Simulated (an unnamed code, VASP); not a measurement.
# ScF in VASP and in the unnamed code

```xyz
2
Lattice="2.9933 0.0000 0.0000 -1.4967 2.5923 0.0000 0.0000 0.0000 3.4860" Properties=species:S:1:pos:R:3 pbc="T T T"
Sc    0.0000    0.0000    0.0000
F     1.4967    0.8641    1.7430
```

Alike in both runs: functional r2SCAN; k mesh 24 × 24 × 18; occupations gaussian, width 0.1 eV; no spin polarisation.

The unnamed code relaxed the structure, and its values are those at the end. VASP's run is a single point on that final structure, the one shown.

|  | VASP | unnamed code |
| --- | --- | --- |
| version | VASP 6.6.1 | unnamed code |
| potentials or method | VASP PAW PBE potentials, release 64 (Sc_sv, F) | scalar-relativistic, plane waves, PAW |
| plane-wave cutoff (eV) | 520 | 500 |
| valence electrons in the cell | 18 | 18 |

VASP gave:

```
gap on the k mesh at the Fermi level (eV) : none
pressure (GPa)                            : 0.4
```

Which values does the unnamed code return?

gap on the k mesh at the Fermi level (eV): none; pressure (GPa): 0.0.

VASP's potentials were made for PBE, not for r2SCAN. A gap of «none» marks a metal or a gap that the smearing closes.

Run times:

- unnamed code: 5.9 min of wall time on 1 thread of an Arm Neoverse V2, started by `dft run input.yaml --threads 1 --pin off --max-ram 2560MiB --backend cpu --events-out ev --progress --plain --runs-dir out`.

Each run was timed once on a shared host, so it is rough. The unnamed code's time covers its whole relaxation, of 8 steps. The unnamed code was a development build. These times show the scale of the cost.
